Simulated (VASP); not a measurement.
Hf16O31 (a cell with a defect): single point with PBE

Hf16O31 (a cell with a defect):

```
Hf O
1.0
     3.55802   -3.55802   -5.17186
     3.55802   -3.55802    5.17186
    -7.11604   -7.11604    0.00000
Hf O
16 31
Direct
  0.73356 0.24881 0.75626
  0.25327 0.74844 0.74989
  0.50012 0.00101 0.50108
  0.99876 0.49508 0.49912
  0.25410 0.75034 0.25011
  0.74832 0.24911 0.24814
  0.00073 0.49593 0.99927
  0.50059 0.01549 0.99301
  0.99999 0.99817 0.00034
  0.49943 0.50541 0.00216
  0.75106 0.74937 0.74891
  0.24384 0.24983 0.74694
  0.50100 0.50151 0.50060
  0.99983 0.99675 0.49853
  0.24781 0.24818 0.24859
  0.75246 0.74943 0.25074
  0.02377 0.72569 0.87468
  0.27499 0.97558 0.62698
  0.77502 0.47484 0.62455
  0.02500 0.72417 0.37462
  0.52360 0.22547 0.37444
  0.77363 0.47417 0.12225
  0.27434 0.97408 0.12472
  0.71570 0.51856 0.87029
  0.23095 0.03387 0.87908
  0.47856 0.27744 0.63156
  0.97575 0.77494 0.62541
  0.22656 0.02357 0.37503
  0.72563 0.52260 0.37419
  0.97423 0.77347 0.12387
  0.47161 0.27050 0.11729
  0.97346 0.27743 0.86783
  0.47176 0.77567 0.88138
  0.72515 0.02472 0.62582
  0.22549 0.52648 0.62440
  0.47404 0.77196 0.38271
  0.97735 0.27521 0.36649
  0.22276 0.52375 0.12469
  0.72454 0.02399 0.12351
  0.76833 0.98081 0.87470
  0.27997 0.46920 0.87458
  0.52267 0.72400 0.63025
  0.03120 0.22798 0.61310
  0.27684 0.47252 0.37450
  0.77305 0.97623 0.37464
  0.02518 0.22652 0.11901
  0.52125 0.71796 0.13614
```

```json
{
  "Program": "VASP 6.6.1",
  "Task": "single point",
  "Functional": "PBE",
  "Potentials or basis": "VASP PAW PBE potentials, release 64 (Hf_pv, O)",
  "Cutoff": "520 eV",
  "k mesh": "2 × 2 × 1",
  "Occupations": "gaussian, width 0.05 eV",
  "Spin": "collinear spin"
}
```

```json
{
  "Pressure": "4.5 GPa",
  "Largest force": "0.161 eV/Å",
  "Band gap on the k mesh": "1.72 eV",
  "Net moment": "0.00 μB per cell",
  "Valence electrons inside the program's atomic spheres": "Hf 8.28, 8.37, 8.38, 8.36, 8.44, 8.35, 8.40 (each value once); O 5.11, 5.12, 5.13 (each value once)"
}
```

Forces in eV/Å, atoms in the order of the input:
```
Hf   0.141  0.008 -0.076
Hf   0.002  0.011 -0.009
Hf   0.010  0.013 -0.013
Hf  -0.004  0.002 -0.013
Hf   0.009  0.005 -0.015
Hf  -0.003 -0.007 -0.014
Hf  -0.006 -0.019 -0.007
Hf  -0.142 -0.010 -0.050
Hf  -0.018 -0.008 -0.007
Hf  -0.019 -0.061  0.089
Hf   0.015  0.003 -0.001
Hf   0.001  0.053  0.084
Hf   0.013  0.000  0.012
Hf   0.014  0.002  0.001
Hf  -0.004  0.006  0.007
Hf  -0.006  0.006  0.001
O    0.006  0.003 -0.034
O   -0.003 -0.010 -0.046
O    0.005  0.004 -0.026
O   -0.004 -0.002 -0.028
O   -0.002 -0.004 -0.037
O   -0.001  0.011 -0.047
O   -0.001 -0.001 -0.029
O   -0.035  0.028  0.031
O    0.037 -0.015  0.031
O   -0.036 -0.033  0.018
O   -0.005 -0.003  0.047
O   -0.005  0.001  0.036
O    0.000 -0.006  0.034
O    0.003  0.003  0.042
O    0.036  0.024  0.018
O    0.002  0.001  0.033
O   -0.002  0.007  0.037
O   -0.007 -0.004  0.034
O    0.000 -0.003  0.033
O   -0.013 -0.006  0.038
O    0.006  0.000  0.038
O    0.003 -0.001  0.031
O    0.003 -0.003  0.036
O    0.004  0.003  0.016
O    0.005  0.004 -0.068
O   -0.006 -0.005 -0.042
O    0.027  0.018 -0.033
O   -0.007 -0.003 -0.035
O   -0.003 -0.002 -0.032
O    0.009  0.003 -0.047
O   -0.021 -0.015 -0.039
```

Stress tensor (GPa, compression positive):
```
4.80 0.08 0.00
0.08 5.09 0.00
0.00 0.00 3.46
```

Levels at points of the mesh, in eV from the valence-band top:
Spin up:
| k point | band 170 | band 171 | band 172 | band 173 | band 174 | band 175 | band 176 | band 177 |
| --- | --- | --- | --- | --- | --- | --- | --- | --- |
| (0.00, 0.00, 0.00) | -2.82 | -2.79 | -2.76 | -0.09 | 1.74 | 1.93 | 2.07 | 2.38 |
| (0.50, 0.00, 0.00) | -2.93 | -2.86 | -2.80 | 0.00 | 1.72 | 2.20 | 2.45 | 2.50 |
| (0.00, 0.50, 0.00) | -2.93 | -2.86 | -2.80 | 0.00 | 1.72 | 2.20 | 2.45 | 2.50 |
| (0.50, 0.50, 0.00) | -2.73 | -2.71 | -2.67 | -0.06 | 1.72 | 2.34 | 2.40 | 2.42 |
Spin down:
```tsv
k point	band 170	band 171	band 172	band 173	band 174	band 175	band 176	band 177
(0.00, 0.00, 0.00)	-2.82	-2.79	-2.76	-0.09	1.74	1.93	2.07	2.38
(0.50, 0.00, 0.00)	-2.93	-2.86	-2.80	0.00	1.72	2.20	2.45	2.50
(0.00, 0.50, 0.00)	-2.93	-2.86	-2.80	0.00	1.72	2.20	2.45	2.50
(0.50, 0.50, 0.00)	-2.73	-2.71	-2.67	-0.06	1.72	2.34	2.40	2.42
```

Run time: 11 min on 4 MPI ranks on Oxide Virtual Turin-like Processor, on a shared host, peak memory 0.34 GiB a rank.

Caveat: the k points lie up to 0.62 Å⁻¹ apart; spin-orbit coupling is left out, which moves the levels of the heavy elements.
